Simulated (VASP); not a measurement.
# BPWS2 (an interface model) in VASP: single point with PBEsol+D3(BJ)

Aim: the single point of BPWS2 (an interface model) with PBEsol+D3(BJ).

Everything below comes from runs of VASP 6.6.1. Logs are shortened: lines on timing, memory, paths and dates and some standing lists are left out, and cuts for length are marked.

## 1. The cell of the first run

The cell holds layers of an interface, 5 atoms: a = 3.159 Å, b = 3.159 Å, c = 21.340 Å, α = 90.00°, β = 90.00°, γ = 120.00°.

## 2. Single point, PBEsol+D3(BJ)

INCAR

```
ALGO = Normal ; DIPOL = 0.5 0.5 0.514
EDIFF = 1E-6 ; ENCUT = 420
GGA = PS ; GGA_COMPAT = False
IDIPOL = 3 ; ISIF = 2
ISMEAR = 0 ; IVDW = 12
LASPH = True ; LCHARG = True
LDIPOL = True ; LELF = True
LREAL = False ; LVACPOTAV = True
LVHAR = True ; LWAVE = False
NBANDS = 25 ; NELM = 120
NELMDL = -8 ; PREC = Accurate
SIGMA = 0.04
```

KPOINTS

```
k-points
0
Gamma
  12 12 1
```

POSCAR

```
BPWS2
1.0
    3.1594430620      0.0000000000      0.0000000000
   -1.5797215310      2.7361579535      0.0000000000
    0.0000000000      0.0000000000     21.3400000000
S W B P
2 1 1 1
Direct
    0.6666666667      0.3333333333      0.3548331704
    0.6666666667      0.3333333333      0.5009199301
    0.3333333333      0.6666666667      0.4279033185
    0.3333333333      0.6666666667      0.6449230373
    0.0000000000      0.0000000000      0.6435854923
```

Potentials or basis: VASP PAW PBE potentials, release 64 (S, W_sv, B, P).

Command:

```bash
> cat potpaw_PBE.64/S/POTCAR potpaw_PBE.64/W_sv/POTCAR potpaw_PBE.64/B/POTCAR potpaw_PBE.64/P/POTCAR > POTCAR
> mpirun -np 1 vasp_std > vasp.out
```

OUTCAR:

```text
EDIFF = 1E-6
   ENCUT = 420
   GGA = PS
   ISIF = 2
   ISMEAR = 0
   IVDW = 12
   LASPH = True
   LREAL = False
   NELM = 120
   NELMDL = -8
   PREC = Accurate
 IVDW          = 12

 ion  position               nearest neighbor table
   1  0.667  0.333  0.355-   3 2.40   3 2.40   3 2.40
   2  0.667  0.333  0.501-   3 2.40   3 2.40   3 2.40
   3  0.333  0.667  0.428-   2 2.40   2 2.40   2 2.40   1 2.40   1 2.40   1 2.40
   4  0.333  0.667  0.645-   5 1.82   5 1.82   5 1.82
   5  0.000  0.000  0.644-   4 1.82   4 1.82   4 1.82

  LATTYP: Found a hexagonal cell.
 ALAT       =     3.1594430620
 C/A-ratio  =     6.7543549864

  Lattice vectors:

 A1 = (   3.1594430620,   0.0000000000,   0.0000000000)
 A2 = (  -1.5797215310,   2.7361579535,   0.0000000000)
 A3 = (   0.0000000000,   0.0000000000,  21.3400000000)

Analysis of symmetry for initial positions (statically):
=====================================================================
 Subroutine PRICEL returns:
 Original cell was already a primitive cell.

 Routine SETGRP: Setting up the symmetry group for a
 hexagonal supercell.

 Subroutine GETGRP returns: Found  6 space group operations
 (whereof  6 operations were pure point group operations)
 out of a pool of 24 trial point group operations.

The static configuration has the point symmetry C_3v.

Analysis of symmetry for dynamics (positions and initial velocities):
=====================================================================
 Subroutine PRICEL returns:
 Original cell was already a primitive cell.

 Routine SETGRP: Setting up the symmetry group for a
 hexagonal supercell.

 Subroutine GETGRP returns: Found  6 space group operations
 (whereof  6 operations were pure point group operations)
 out of a pool of 24 trial point group operations.

The dynamic configuration has the point symmetry C_3v.

 Subroutine INISYM returns: Found  6 space group operations
 (whereof  6 operations are pure point group operations),
 and found     1 'primitive' translations

----------------------------------------------------------------------------------------

                                     Primitive cell

  volume of cell :     184.4787

  direct lattice vectors                    reciprocal lattice vectors
     3.159443062  0.000000000  0.000000000     0.316511480  0.182737988  0.000000000
    -1.579721531  2.736157953  0.000000000     0.000000000  0.365475977  0.000000000
     0.000000000  0.000000000 21.340000000     0.000000000  0.000000000  0.046860356

  length of vectors
     3.159443062  3.159443062 21.340000000     0.365475977  0.365475977  0.046860356

  position of ions in fractional coordinates (direct lattice)
     0.666666667  0.333333333  0.354833170
     0.666666667  0.333333333  0.500919930
     0.333333333  0.666666667  0.427903319
     0.333333333  0.666666667  0.644923037
     0.000000000  0.000000000  0.643585492

  ion indices of the primitive-cell ions
   primitive index   ion index
                 1           1
                 2           2
                 3           3
                 4           4
                 5           5

----------------------------------------------------------------------------------------

 KPOINTS: k-points

Automatic generation of k-mesh.
 Grid dimensions read from file:
 generate k-points for:   12   12    1

 Generating k-lattice:

  Cartesian coordinates                     Fractional coordinates (reciprocal lattice)
     0.026375957  0.015228166  0.000000000     0.083333333  0.000000000  0.000000000
     0.000000000  0.030456331  0.000000000     0.000000000  0.083333333  0.000000000
     0.000000000  0.000000000  0.046860356     0.000000000  0.000000000  1.000000000

  Length of vectors
     0.030456331  0.030456331  0.046860356

  Shift w.r.t. Gamma in fractional coordinates (k-lattice)
     0.000000000  0.000000000  0.000000000

 Subroutine IBZKPT returns following result:
 ===========================================

 Found     19 irreducible k-points:

 Following reciprocal coordinates:
            Coordinates               Weight
  0.000000  0.000000  0.000000      1.000000
  0.083333 -0.000000  0.000000      6.000000
  0.166667 -0.000000  0.000000      6.000000
  0.250000 -0.000000  0.000000      6.000000
  0.333333 -0.000000  0.000000      6.000000
  0.416667 -0.000000  0.000000      6.000000
[... 11 lines left out ...]
  0.333333  0.250000  0.000000     12.000000
  0.333333  0.333333  0.000000      2.000000
   k-points           NKPTS =     19   k-points in BZ     NKDIM =     19   number of bands    NBANDS=     25
   number of dos      NEDOS =    301   number of ions     NIONS =      5
   total plane-waves  NPLWV =  82944
   dimension x,y,z NGX =    24 NGY =   24 NGZ =  144
   dimension x,y,z NGXF=    48 NGYF=   48 NGZF=  288
   ions per type =               2   1   1   1
   NGX,Y,Z   is equivalent  to a cutoff of  12.63, 12.63, 11.22 a.u.
   NGXF,Y,Z  is equivalent  to a cutoff of  25.26, 25.26, 22.44 a.u.
 SYSTEM =  unknown system
   PREC   = accura    normal or accurate (medium, high low for compatibility)
   ISTART =      0    job   : 0-new  1-cont  2-samecut
   ICHARG =      2    charge: 1-file 2-atom 10-const
   ISPIN  =      1    spin polarized calculation?
   LNONCOLLINEAR =      F non collinear calculations
   LSORBIT =      F    spin-orbit coupling
   LASPH  =      T    aspherical Exc in radial PAW
   ENCUT  =  420.0 eV  30.87 Ry    5.56 a.u.   5.28  5.28 35.66*2*pi/ulx,y,z
   NELM   =    120;   NELMIN=  2; NELMDL= -8     # of ELM steps
   EDIFF  = 0.1E-05   stopping-criterion for ELM
   LREAL  =      F    real-space projection
   EDIFFG = 0.1E-04   stopping-criterion for IOM
   NSW    =      0    number of steps for IOM
   IBRION =     -1    ionic relax: 0-MD 1-quasi-New 2-CG
   NFREE  =      0    steps in history (QN), initial steepest desc. (CG)
   ISIF   =      2    stress and relaxation
   ISYM   =      2    0-nonsym 1-usesym 2-fastsym
   POTIM  = 0.5000    time-step for ionic-motion
   TEBEG  =    0.0;   TEEND  =   0.0 temperature during run
   PSTRESS=    0.0 pullay stress
   NELECT =      34.0000    total number of electrons
   NUPDOWN=      -1.0000    fix difference up-down
   EMIN   =  10.00;   EMAX   =-10.00  energy-range for DOS
   EFERMI =   0.00;   METHOD = LEGACY
   ISMEAR =     0;   SIGMA  =   0.04  broadening in eV -4-tet -1-fermi 0-gaus
   EFERMI_NEDOS =   21; number of points for ismear=-14 and -15
   IALGO  =     38    algorithm
   IMIX   =      4    mixing-type and parameters
     AMIX     =   0.40;   BMIX     =  1.00
     AMIX_MAG =   1.60;   BMIX_MAG =  1.00
  volume/ion in A,a.u.               =      36.90       248.98
  Fermi-wavevector in a.u.,A,eV,Ry     =   0.931649  1.760562 11.809453  0.867970
  Thomas-Fermi vector in A             =   2.058165
   LORBIT       =      0    0 simple, 1 ext, 2 COOP (PROOUT), +10 PAW based schemes
   GGA     = PS    functional components
   LHFCALC =     F    Hartree Fock is set to
   AEXX    =    0.0000 exact exchange contribution
   IVDW    =    12    specifies the selected vdW correction
   LEPSILON=     F    determine dielectric tensor
   LRPA    =     F    only Hartree local field effects (RPA)
 non-spin polarized calculation
 Gauss-broadening in eV      SIGMA  =   0.04
  energy-cutoff  :      420.00
  volume of cell :      184.48
 maximum number of plane-waves:      3627
 NGX is ok and might be reduce to    24
   NGX = 11   NGY = 11   NGZ = 71

 dipolmoment           0.000000      0.000000      0.000515 electrons x Angstroem

 number of electron      33.9999998 magnetization

 dipolmoment           0.000000      0.000000     -0.011215 electrons x Angstroem

 Free energy of the ion-electron system (eV)
  ---------------------------------------------------
  ext. energy  EPLUGINS =         0.00000000
  ---------------------------------------------------
  free energy    TOTEN  =       -37.95943237 eV

  energy without entropy =      -37.95943237  energy(sigma->0) =      -37.95943237

 E-fermi :   0.2424     XC(G=0):  -5.1912

 val. band max:       -0.1220199712   @ k =   0.3333   0.3333   0.0000
 cond. band min:       0.6315542000   @ k =   0.3333   0.3333   0.0000
 fundamental gap:      0.7535741711
 Fermi energy:         0.2423658495

 k-point     1 :       0.0000    0.0000    0.0000
  band No.  band energies     occupation
      1     -74.3988      2.00000
      2     -38.6671      2.00000
      3     -38.4915      2.00000
      4     -38.4915      2.00000
      5     -15.3903      2.00000
      6     -14.1538      2.00000
[... 17 lines left out ...]
     24       4.6368      0.00000
     25       4.7524      0.00000

 k-point     2 :       0.0833   -0.0000    0.0000
  band No.  band energies     occupation
      1     -74.3975      2.00000
      2     -38.6626      2.00000
      3     -38.5166      2.00000
      4     -38.4973      2.00000
      5     -15.2710      2.00000
      6     -14.0507      2.00000
[... 17 lines left out ...]
     24       5.0052      0.00000
     25       5.0861      0.00000

 k-point     3 :       0.1667   -0.0000    0.0000
  band No.  band energies     occupation
      1     -74.3940      2.00000
      2     -38.6502      2.00000
      3     -38.5846      2.00000
      4     -38.5132      2.00000
      5     -14.9308      2.00000
      6     -13.7601      2.00000
[... 412 lines left out ...]
 k-point    18 :       0.3333    0.2500    0.0000
  band No.  band energies     occupation
      1     -74.3782      2.00000
      2     -38.7928      2.00000
      3     -38.6833      2.00000
      4     -38.5928      2.00000
      5     -12.9174      2.00000
      6     -12.7627      2.00000
[... 17 lines left out ...]
     24       6.5604      0.00000
     25       6.7288      0.00000

 k-point    19 :       0.3333    0.3333    0.0000
  band No.  band energies     occupation
      1     -74.3775      2.00000
      2     -38.7642      2.00000
      3     -38.7272      2.00000
      4     -38.5905      2.00000
      5     -12.8209      2.00000
      6     -12.7142      2.00000
[... 17 lines left out ...]
     24       6.4918      0.00000
     25       6.6030      0.00000

------------------------ aborting loop because EDIFF is reached ----------------------------------------

 Edisp (eV)   -1.22561

 E8    (eV) :    -0.7928

  FORCE on cell =-STRESS in cart. coord.  units (eV):
  Direction    XX          YY          ZZ          XY          YZ          ZX
  --------------------------------------------------------------------------------------
  -------------------------------------------------------------------------------------
  Total      -0.12487    -0.12487     0.03379     0.00000     0.00000    -0.00000
  in kB      -1.08452    -1.08452     0.29349     0.00000     0.00000    -0.00000
  external pressure =       -0.63 kB  Pullay stress =        0.00 kB

 VOLUME and BASIS-vectors are now :
 -----------------------------------------------------------------------------
  energy-cutoff  :      420.00
  volume of cell :      184.48
      direct lattice vectors                 reciprocal lattice vectors
     3.159443062  0.000000000  0.000000000     0.316511480  0.182737988  0.000000000
    -1.579721531  2.736157953  0.000000000     0.000000000  0.365475977  0.000000000
     0.000000000  0.000000000 21.340000000     0.000000000  0.000000000  0.046860356

 POSITION                                       TOTAL-FORCE (eV/Angst)
 -----------------------------------------------------------------------------------
      1.57972      0.91205      7.57214        -0.000000      0.000000     -0.020621
      1.57972      0.91205     10.68963        -0.000000      0.000000      0.020296
     -0.00000      1.82411      9.13146         0.000000     -0.000000     -0.002437
     -0.00000      1.82411     13.76266        -0.000000      0.000000      0.004839
      0.00000      0.00000     13.73411         0.000000     -0.000000     -0.002077
 -----------------------------------------------------------------------------------
    total drift:                                0.000000     -0.000000      0.000489

  FREE ENERGIE OF THE ION-ELECTRON SYSTEM (eV)
  ---------------------------------------------------
  free  energy   TOTEN  =       -39.1850431971 eV

  energy  without entropy=      -39.1850431971  energy(sigma->0) =      -39.18504320

 vacuum level on the upper side and lower side of the slab         5.015         5.250
```

Wall time 2 min (1 thread of Intel Xeon (Emerald Rapids), shared host); peak memory 0.32 GiB.

What came out:

```yaml
Free_energy: -39.1850 eV
Largest_force: 0.021 eV/Å
Band_gap_on_the_k_mesh: 0.75 eV
Dispersion_energy_per_atom: -0.245 eV
```

Forces in eV/Å, atoms in the order of the input:
```
S    0.000  0.000 -0.021
S    0.000  0.000  0.020
W    0.000  0.000 -0.002
B    0.000  0.000  0.005
P    0.000  0.000 -0.002
```

Levels at points of the mesh, in eV from the valence-band top:
| k point | band 15 | band 16 | band 17 | band 18 | band 19 | band 20 |
| --- | --- | --- | --- | --- | --- | --- |
| (0.00, 0.00, 0.00) | -1.61 | -1.61 | -0.32 | 2.57 | 2.57 | 2.77 |
| (0.50, 0.00, 0.00) | -1.62 | -1.44 | -1.10 | 1.47 | 2.57 | 2.89 |

Caveat: the PAW data sets were made with another functional, which shifts forces and pressure a little; spin-orbit coupling is left out, which moves the levels of the heavy elements.
